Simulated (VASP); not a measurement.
# TaC in VASP: further runs

Runs on TaC. Level: PBE. Tasks: single point.

Program: VASP 6.6.1. These are calculated values, not measurements. Logs are shortened: lines on timing, memory, paths and dates and some standing lists are left out, and cuts for length are marked.

### Step 1. The cell of the first run

The structure is cubic, space group Fm-3m (No. 225). The conventional cell has a = 4.475 Å, b = 4.475 Å, c = 4.475 Å, α = 90.00°, β = 90.00°, γ = 90.00°. Within 3.0 Å of Ta (site symmetry m-3m) lie 6 C at 2.24 Å. C (site symmetry m-3m) has 6 Ta at 2.24 Å within 3.0 Å.

### Step 2. Single point, PBE

INCAR reads:

```
PREC     = Accurate       # precision mode
ENCUT    = 600            # plane-wave cutoff, eV
EDIFF    = 1E-6           # SCF threshold, eV
ISMEAR   = 0              # smearing method
SIGMA    = 0.1            # smearing width, eV
LREAL    = False          # projectors in reciprocal space
LASPH    = True           # aspherical terms in the spheres
NELM     = 120            # most SCF steps
ALGO     = Normal         # electronic algorithm
ISIF     = 2              # what is computed and relaxed
LWAVE    = False          # write WAVECAR
LCHARG   = False          # write CHGCAR
GGA      = PE             # functional
NBANDS   = 14             # bands
GGA_COMPAT= False
```

KPOINTS reads:

```
regular mesh
0
Gamma
  16 16 16
```

POSCAR reads:

```
TaC
1.0
    0.0000000000      2.2377006500      2.2377006500
    2.2377006500      0.0000000000      2.2377006500
    2.2377006500      2.2377006500      0.0000000000
Ta C
1 1
Direct
    0.0000000000      0.0000000000      0.0000000000
    0.5000000000      0.5000000000      0.5000000000
```

Potentials or basis: VASP PAW PBE potentials, release 64 (Ta_pv, C).

Run with:

```console
cat potpaw_PBE.64/Ta_pv/POTCAR potpaw_PBE.64/C/POTCAR > POTCAR
mpirun -np 1 vasp_std > vasp.out
```

OUTCAR:

```text
PREC = Accurate
   ENCUT = 600
   EDIFF = 1E-6
   ISMEAR = 0
   LREAL = False
   LASPH = True
   NELM = 120
   ISIF = 2
   GGA = PE

 ion  position               nearest neighbor table
   1  0.000  0.000  0.000-   2 2.24   2 2.24   2 2.24   2 2.24   2 2.24   2 2.24
   2  0.500  0.500  0.500-   1 2.24   1 2.24   1 2.24   1 2.24   1 2.24   1 2.24

  LATTYP: Found a face centered cubic cell.
 ALAT       =     4.4754013000

  Lattice vectors:

 A1 = (   0.0000000000,   2.2377006500,   2.2377006500)
 A2 = (   2.2377006500,   0.0000000000,   2.2377006500)
 A3 = (   2.2377006500,   2.2377006500,   0.0000000000)

Analysis of symmetry for initial positions (statically):
=====================================================================
 Subroutine PRICEL returns:
 Original cell was already a primitive cell.

 Routine SETGRP: Setting up the symmetry group for a
 face centered cubic supercell.

 Subroutine GETGRP returns: Found 48 space group operations
 (whereof 48 operations were pure point group operations)
 out of a pool of 48 trial point group operations.

The static configuration has the point symmetry O_h .

Analysis of symmetry for dynamics (positions and initial velocities):
=====================================================================
 Subroutine PRICEL returns:
 Original cell was already a primitive cell.

 Routine SETGRP: Setting up the symmetry group for a
 face centered cubic supercell.

 Subroutine GETGRP returns: Found 48 space group operations
 (whereof 48 operations were pure point group operations)
 out of a pool of 48 trial point group operations.

The dynamic configuration has the point symmetry O_h .

 Subroutine INISYM returns: Found 48 space group operations
 (whereof 48 operations are pure point group operations),
 and found     1 'primitive' translations

----------------------------------------------------------------------------------------

                                     Primitive cell

  volume of cell :      22.4097

  direct lattice vectors                    reciprocal lattice vectors
     0.000000000  2.237700650  2.237700650    -0.223443650  0.223443650  0.223443650
     2.237700650  0.000000000  2.237700650     0.223443650 -0.223443650  0.223443650
     2.237700650  2.237700650  0.000000000     0.223443650  0.223443650 -0.223443650

  length of vectors
     3.164586608  3.164586608  3.164586608     0.387015754  0.387015754  0.387015754

  position of ions in fractional coordinates (direct lattice)
     0.000000000  0.000000000  0.000000000
     0.500000000  0.500000000  0.500000000

  ion indices of the primitive-cell ions
[... 88 lines left out ...]
   EMIN   =  10.00;   EMAX   =-10.00  energy-range for DOS
   EFERMI =   0.00;   METHOD = LEGACY
   ISMEAR =     0;   SIGMA  =   0.10  broadening in eV -4-tet -1-fermi 0-gaus
   EFERMI_NEDOS =   21; number of points for ismear=-14 and -15
   IALGO  =     38    algorithm
   IMIX   =      4    mixing-type and parameters
     AMIX     =   0.40;   BMIX     =  1.00
     AMIX_MAG =   1.60;   BMIX_MAG =  1.00
  volume/ion in A,a.u.               =      11.20        75.61
  Fermi-wavevector in a.u.,A,eV,Ry     =   1.432056  2.706193 27.902606  2.050784
  Thomas-Fermi vector in A             =   2.551725
   LORBIT       =      0    0 simple, 1 ext, 2 COOP (PROOUT), +10 PAW based schemes
   GGA     = PE    functional components
   LHFCALC =     F    Hartree Fock is set to
   AEXX    =    0.0000 exact exchange contribution
   IVDW    =     0    specifies the selected vdW correction
   LEPSILON=     F    determine dielectric tensor
   LRPA    =     F    only Hartree local field effects (RPA)
 non-spin polarized calculation
 Gauss-broadening in eV      SIGMA  =   0.10
  energy-cutoff  :      600.00
  volume of cell :       22.41
 maximum number of plane-waves:       758
 NGX is ok and might be reduce to    28
   NGX = 13   NGY = 13   NGZ = 13

 number of electron      15.0000000 magnetization

 Free energy of the ion-electron system (eV)
  ---------------------------------------------------
  ext. energy  EPLUGINS =         0.00000000
  ---------------------------------------------------
  free energy    TOTEN  =       -22.20880005 eV

  energy without entropy =      -22.20714838  energy(sigma->0) =      -22.20797421

 E-fermi :   8.2382     XC(G=0): -13.1316

 val. band max:        8.2122699392   @ k =   0.4375   0.1875   0.0625
 cond. band min:       8.2587037918   @ k =   0.1250   0.0625   0.0000
 fundamental gap:      0.0464338526
 Fermi energy:         8.2382099301

 k-point     1 :       0.0000    0.0000    0.0000
  band No.  band energies     occupation
      1     -26.8534      2.00000
      2     -26.8534      2.00000
      3     -26.8534      2.00000
      4      -6.4646      2.00000
      5       6.9489      2.00000
      6       6.9489      2.00000
      7       6.9489      2.00000
      8       7.7876      2.00000
      9       7.7876      2.00000
     10       7.7876      2.00000
     11       8.8964      0.00000
     12       8.8964      0.00000
     13      14.6741      0.00000
     14      18.2937      0.00000
[... 377 lines left out ...]
      1     -26.9185      2.00000
      2     -26.8718      2.00000
      3     -26.8556      2.00000
      4      -6.1794      2.00000
      5       5.8341      2.00000
      6       6.0305      2.00000
      7       6.1540      2.00000
      8       7.1149      2.00000
      9       8.0002      1.99924
     10       8.5780      0.00000
     11       9.8527      0.00000
     12      10.9657      0.00000
     13      15.2460      0.00000
     14      19.0074      0.00000

 [... further k-points ...]

------------------------ aborting loop because EDIFF is reached ----------------------------------------

  FORCE on cell =-STRESS in cart. coord.  units (eV):
  Direction    XX          YY          ZZ          XY          YZ          ZX
  --------------------------------------------------------------------------------------
  -------------------------------------------------------------------------------------
  Total        0.0787061      0.0787061      0.0787061      0.0000000      0.0000000      0.0000000
  in kB        5.6270792      5.6270792      5.6270792      0.0000000      0.0000000      0.0000000
  external PRESSURE =       5.6270792 kB  Pullay stress =       0.0000000 kB

 VOLUME and BASIS-vectors are now :
 -----------------------------------------------------------------------------
  energy-cutoff  :      600.00
  volume of cell :       22.41
      direct lattice vectors                 reciprocal lattice vectors
     0.000000000  2.237700650  2.237700650    -0.223443650  0.223443650  0.223443650
     2.237700650  0.000000000  2.237700650     0.223443650 -0.223443650  0.223443650
     2.237700650  2.237700650  0.000000000     0.223443650  0.223443650 -0.223443650

 POSITION                                       TOTAL-FORCE (eV/Angst)
 -----------------------------------------------------------------------------------
      0.00000      0.00000      0.00000        -0.000000     -0.000000     -0.000000
      2.23770      2.23770      2.23770         0.000000      0.000000      0.000000
 -----------------------------------------------------------------------------------
    total drift:                                0.000000      0.000000      0.000000

  FREE ENERGIE OF THE ION-ELECTRON SYSTEM (eV)
  ---------------------------------------------------
  free  energy   TOTEN  =       -22.2088000503 eV

  energy  without entropy=      -22.2071483781  energy(sigma->0) =      -22.20797421
```

OSZICAR:

```text
N       E                     dE             d eps       ncg     rms          rms(c)
DAV:   1     0.875510757493E+02    0.87551E+02   -0.85915E+03  4060   0.117E+03
DAV:   2    -0.226960439405E+02   -0.11025E+03   -0.10486E+03  4924   0.302E+02
DAV:   3    -0.256724508568E+02   -0.29764E+01   -0.29497E+01  4998   0.443E+01
DAV:   4    -0.256903629631E+02   -0.17912E-01   -0.17882E-01  4528   0.378E+00
DAV:   5    -0.256904621006E+02   -0.99138E-04   -0.99134E-04  4926   0.262E-01    0.240E+01
DAV:   6    -0.222650166522E+02    0.34254E+01   -0.76224E+00  4750   0.252E+01    0.857E+00
DAV:   7    -0.222381654696E+02    0.26851E-01   -0.46090E-01  5116   0.497E+00    0.591E+00
DAV:   8    -0.222160128947E+02    0.22153E-01   -0.11381E-01  4762   0.268E+00    0.159E+00
DAV:   9    -0.222087969142E+02    0.72160E-02   -0.15249E-02  4558   0.848E-01    0.129E-01
DAV:  10    -0.222088162635E+02   -0.19349E-04   -0.80550E-04  5386   0.309E-01    0.276E-02
DAV:  11    -0.222088009026E+02    0.15361E-04   -0.35221E-05  4710   0.615E-02    0.637E-03
DAV:  12    -0.222088000503E+02    0.85228E-06   -0.34313E-06  4858   0.164E-02
   1 F= -.22208800E+02 E0= -.22207974E+02  d E =-.165167E-02
```

stdout:

```text
POSCAR found type information on POSCAR TaC
 POSCAR found :  2 types and       2 ions
 scaLAPACK will be used
 LDA part: xc-table for (Slater+PW92), standard interpolation
 POSCAR, INCAR and KPOINTS ok, starting setup
 FFT: planning ... GRIDC
 FFT: planning ... GRID_SOFT
 FFT: planning ... GRID
 WAVECAR not read
 entering main loop
```

Wall time 44 s (1 thread of Oxide Virtual Turin-like, shared host); peak memory 0.17 GiB.

Results:

```yaml
Free_energy: -22.2088 eV
Pressure: 0.6 GPa
Band_gap_on_the_k_mesh: zero (an odd number of electrons rules out a gap without spin polarisation)
```

Caveat: spin-orbit coupling is left out, which moves the levels of the heavy elements; an odd number of electrons without spin polarisation forces a metal; a magnetic or distorted state may lie lower.

### Step 3. Single point, PBE

INCAR reads:

```
PREC = Accurate ; ENCUT = 600
EDIFF = 1E-6 ; ISMEAR = 0
SIGMA = 0.1 ; LREAL = F
LASPH = T ; NELM = 120
ALGO = Normal ; ISIF = 2
LWAVE = F ; LCHARG = F
GGA = PE ; NBANDS = 23
GGA_COMPAT = F
```

KPOINTS reads:

```
regular mesh
0
Gamma
  16 16 12
```

POSCAR reads:

```
TaC
1.0
    2.2377006500      2.2377006500      0.0000000000
   -2.2377006500      2.2377006500      0.0000000000
    0.0000000000      0.0000000000      4.4754013000
Ta C
2 2
Direct
    0.0000000000      0.0000000000      0.0000000000
    0.5000000000      0.5000000000      0.5000000000
    0.5000000000      0.5000000000      0.0000000000
    0.0000000000      0.0000000000      0.5000000000
```

Potentials or basis: VASP PAW PBE potentials, release 64 (Ta_pv, C).

Run with:

```console
cat potpaw_PBE.64/Ta_pv/POTCAR potpaw_PBE.64/C/POTCAR > POTCAR
mpirun -np 1 vasp_std > vasp.out
```

Run time: 5.3 min. Hardware: 1 thread of Oxide Virtual Turin-like, shared host; peak memory 0.41 GiB.

Results (log left out):

* Free energy: -44.4102 eV
* Pressure: 0.6 GPa
* Band gap on the k mesh: zero (bands 15 and 16 overlap by 5.07 eV)

Levels at points of the mesh, in eV from the Fermi level:
| k point | band 11 | band 12 | band 13 | band 14 | band 15 | band 16 | band 17 | band 18 | band 19 | band 20 |
| --- | --- | --- | --- | --- | --- | --- | --- | --- | --- | --- |
| (0.00, 0.00, 0.00) | -1.74 | -1.74 | -1.29 | -1.29 | -1.29 | -0.45 | -0.45 | -0.45 | 0.66 | 0.66 |
| (0.50, 0.00, 0.00) | -4.93 | -4.93 | -4.77 | -4.77 | 1.10 | 1.10 | 2.93 | 2.93 | 2.96 | 2.96 |
| (0.50, 0.50, 0.00) | -4.45 | -4.45 | -1.74 | -1.74 | -1.74 | -1.74 | 2.58 | 2.58 | 4.03 | 4.03 |
| (0.00, 0.00, 0.50) | -3.16 | -3.16 | -2.38 | -2.38 | -2.38 | -2.38 | 1.53 | 1.53 | 3.15 | 3.15 |
| (0.50, 0.00, 0.50) | -5.39 | -5.39 | -5.39 | -5.39 | 2.69 | 2.69 | 2.69 | 2.69 | 3.65 | 3.65 |
| (0.50, 0.50, 0.50) | -4.94 | -4.94 | -4.94 | -4.94 | 1.62 | 1.62 | 1.62 | 1.62 | 4.04 | 4.04 |

Caveat: spin-orbit coupling is left out, which moves the levels of the heavy elements.

### Step 4. Single point, PBE (uniaxial strain along a: -2.0 %, then relaxed in part)

INCAR reads:

```
SYSTEM = TaC
  ALGO = Normal
  EDIFF = 1E-6
  ENCUT = 600
  GGA = PE
  GGA_COMPAT = .FALSE.
  ISIF = 2
  ISMEAR = 0
  LASPH = .TRUE.
  LCHARG = .TRUE.
  LELF = .TRUE.
  LREAL = .FALSE.
  LVHAR = .TRUE.
  LWAVE = .FALSE.
  NBANDS = 23
  NELM = 120
  PREC = Accurate
  SIGMA = 0.1
```

KPOINTS reads:

```
k-points
0
G
  16 16 12
  0 0 0
```

POSCAR reads:

```
TaC
1.0
    2.1929466370      2.1929466370      0.0000000000
   -2.2545807192      2.2545807192      0.0000000000
    0.0000000000      0.0000000000      4.4867659035
Ta C
2 2
Direct
    0.0000000000      0.0000000000      0.0000000000
    0.5000000000      0.5000000000      0.5000000000
    0.5000000000      0.5000000000      0.0000000000
    0.0000000000      0.0000000000      0.5000000000
```

Run with:

```console
cat potpaw_PBE.64/Ta_pv/POTCAR potpaw_PBE.64/C/POTCAR > POTCAR
mpirun -np 1 vasp_std > vasp.out
```

Run time: 9.6 min. Hardware: 1 thread of Oxide Virtual Turin-like, shared host; peak memory 0.63 GiB.

Results (log left out):

* Free energy: -44.3786 eV
* Pressure: 4.1 GPa
* Band gap on the k mesh: zero (bands 15 and 16 overlap by 4.79 eV)

Stress tensor (GPa, compression positive):
```
5.89 5.25 0.00
5.25 5.89 0.00
0.00 0.00 0.55
```

Levels at points of the mesh, in eV from the Fermi level:
| k point | band 12 | band 13 | band 14 | band 15 | band 16 | band 17 | band 18 | band 19 |
| --- | --- | --- | --- | --- | --- | --- | --- | --- |
| (0.00, 0.00, 0.00) | -1.53 | -1.46 | -1.38 | -1.05 | -0.53 | -0.48 | -0.31 | 0.63 |
| (0.50, 0.00, 0.00) | -5.19 | -4.83 | -4.83 | 1.06 | 1.06 | 2.92 | 2.92 | 3.38 |
| (0.00, 0.50, 0.00) | -4.88 | -4.77 | -4.77 | 1.27 | 1.27 | 2.65 | 2.65 | 3.17 |
| (0.50, 0.50, 0.00) | -4.50 | -1.77 | -1.77 | -1.73 | -1.73 | 2.61 | 2.61 | 4.04 |
| (0.00, 0.00, 0.50) | -3.21 | -2.47 | -2.47 | -2.16 | -2.16 | 1.61 | 1.61 | 3.03 |
| (0.50, 0.00, 0.50) | -5.62 | -5.41 | -5.41 | 2.63 | 2.63 | 2.91 | 2.91 | 3.88 |
| (0.00, 0.50, 0.50) | -5.47 | -5.20 | -5.20 | 2.51 | 2.51 | 2.79 | 2.79 | 3.69 |
| (0.50, 0.50, 0.50) | -5.00 | -4.82 | -4.82 | 1.49 | 1.49 | 1.61 | 1.61 | 4.08 |

Caveat: the cell differs from its parent crystal (uniaxial strain along a: -2.0 %, then relaxed in part); the stress differs along the axes, from 1 to 6 GPa; spin-orbit coupling is left out, which moves the levels of the heavy elements.

### Step 5. Single point, PBE (uniaxial strain along a: -2.0 %)

INCAR reads:

```
SYSTEM = TaC
  PREC = Accurate
  ENCUT = 600
  EDIFF = 1E-6
  ISMEAR = 0
  SIGMA = 0.1
  LREAL = .FALSE.
  LASPH = .TRUE.
  NELM = 120
  ALGO = Normal
  ISIF = 2
  LWAVE = .FALSE.
  LCHARG = .FALSE.
  GGA = PE
  NBANDS = 23
  GGA_COMPAT = .FALSE.
```

KPOINTS reads:

```
regular mesh
0
G
  16 16 12
  0 0 0
```

Edit POSCAR of step 4 so:

```diff
@@ -3,4 +3,4 @@
     2.1929466370      2.1929466370      0.0000000000
-   -2.2545807192      2.2545807192      0.0000000000
-    0.0000000000      0.0000000000      4.4867659035
+   -2.2488891532      2.2488891532      0.0000000000
+    0.0000000000      0.0000000000      4.4977783065
 Ta C
```

Run with:

```console
cat potpaw_PBE.64/Ta_pv/POTCAR potpaw_PBE.64/C/POTCAR > POTCAR
mpirun -np 1 vasp_std > vasp.out
```

Run time: 9.2 min. Hardware: 1 thread of Oxide Virtual Turin-like, shared host; peak memory 0.63 GiB.

The run converged. Its results:

```
Free energy            : -44.3776 eV
Pressure               : 4.2 GPa
Band gap on the k mesh : zero (bands 15 and 16 overlap by 4.77 eV)
```

Stress tensor (GPa, compression positive):
```
 6.72  4.77  0.00
 4.77  6.72  0.00
 0.00  0.00 -0.86
```

Levels at points of the mesh, in eV from the Fermi level:
```tsv
k point	band 13	band 14	band 15	band 16	band 17	band 18
(0.00, 0.00, 0.00)	-1.43	-1.40	-1.05	-0.51	-0.48	-0.31
(0.50, 0.00, 0.00)	-4.85	-4.85	1.09	1.09	2.96	2.96
(0.00, 0.50, 0.00)	-4.79	-4.79	1.28	1.28	2.71	2.71
(0.50, 0.50, 0.00)	-1.78	-1.78	-1.73	-1.73	2.62	2.62
(0.00, 0.00, 0.50)	-2.42	-2.42	-2.14	-2.14	1.62	1.62
(0.50, 0.00, 0.50)	-5.41	-5.41	2.63	2.63	2.92	2.92
(0.00, 0.50, 0.50)	-5.22	-5.22	2.57	2.57	2.77	2.77
(0.50, 0.50, 0.50)	-4.81	-4.81	1.46	1.46	1.58	1.58
```

Caveat: the cell differs from its parent crystal (uniaxial strain along a: -2.0 %); the stress differs along the axes, from -1 to 7 GPa; spin-orbit coupling is left out, which moves the levels of the heavy elements.

### Step 6. Overview

```tsv
cell	k mesh	gap on the mesh (eV)	pressure (GPa)
a = 3.165 Å, angles 60.0°, 2 atoms, atomic positions A	16 × 16 × 16	none	0.6
a = 3.165, b = 3.165, c = 4.475 Å, 4 atoms, atomic positions B	16 × 16 × 12	none	0.6
a = 3.101, b = 3.188, c = 4.487 Å, 4 atoms, atomic positions B	16 × 16 × 12	none	4.1
a = 3.101, b = 3.180, c = 4.498 Å, 4 atoms, atomic positions B	16 × 16 × 12	none	4.2
```

Alike in all rows: task single point; level PBE; potentials or basis VASP PAW PBE potentials, release 64 (Ta_pv, C); no spin polarisation; cutoff (eV) 600; smearing gaussian 0.1 eV.

Caveats: spin-orbit coupling is left out, which moves the levels of the heavy elements; an odd number of electrons without spin polarisation forces a metal (at least some runs); a magnetic or distorted state may lie lower (at least some runs); the stress differs along the axes, from 1 to 6 GPa (at least some runs); the stress differs along the axes, from -1 to 7 GPa (at least some runs).

Absolute energies hang on the potentials; compare differences alone.

The gap in the log of VASP goes by the Fermi energy; the results here count the filled bands.